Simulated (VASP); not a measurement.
Write the native input for VASP 6.6.1 that does the following.

- Task: single point
- Functional: PBE
- Dispersion: D3(BJ)
- Potentials or basis: VASP PAW PBE potentials, release 64 (C)
- Cutoff: 520 eV
- k mesh: 15 × 15 × 15
- Occupations: gaussian, width 0.05 eV
- Spin: no spin polarisation
- Dipole correction: no
- Further INCAR settings: ALGO = Normal; EDIFF = 1e-06; NBANDS = 11

The structure of C lies in POSCAR:

```
C
1.0
    1.2324809262      0.7115731945      3.3609366220
   -1.2324809262      0.7115731945      3.3609366220
    0.0000000000     -1.4231463891      3.3609366220
C
2
Direct
    0.1548927851      0.1548927851      0.1970528893
    0.8451072149      0.8451072149      0.8029471107
```

This cell differs from its parent crystal: atoms displaced along several vibrational modes.

The input as run:

INCAR

```
PREC = Accurate
ENCUT = 520
EDIFF = 1E-6
ISMEAR = 0
SIGMA = 0.05
LREAL = False
LASPH = True
NELM = 60
ALGO = Normal
ISIF = 2
LWAVE = False
LCHARG = False
GGA = PE
IVDW = 12
NBANDS = 11
```

KPOINTS

```
regular mesh
0
Gamma
  15 15 15
```

Potentials or basis: VASP PAW PBE potentials, release 64 (C).

The run is started by

```bash
$ cat potpaw_PBE.64/C/POTCAR > POTCAR
$ mpirun -np 1 vasp_std > vasp.out
```

It gave:

- Pressure: 7.7 GPa
- Largest force: 7.429 eV/Å
- Dispersion energy per atom: -0.156 eV

Caveat: the cell differs from its parent crystal (atoms displaced along several vibrational modes); the stress differs along the axes, from -4 to 27 GPa; forces of over 1 eV/Å act on the atoms, so gaps and moduli don't describe the material at rest.

Wall time 3 min on 1 thread of Intel(R) Xeon(R) Platinum 8488C (Sapphire Rapids), on a shared host, peak memory 0.27 GiB.
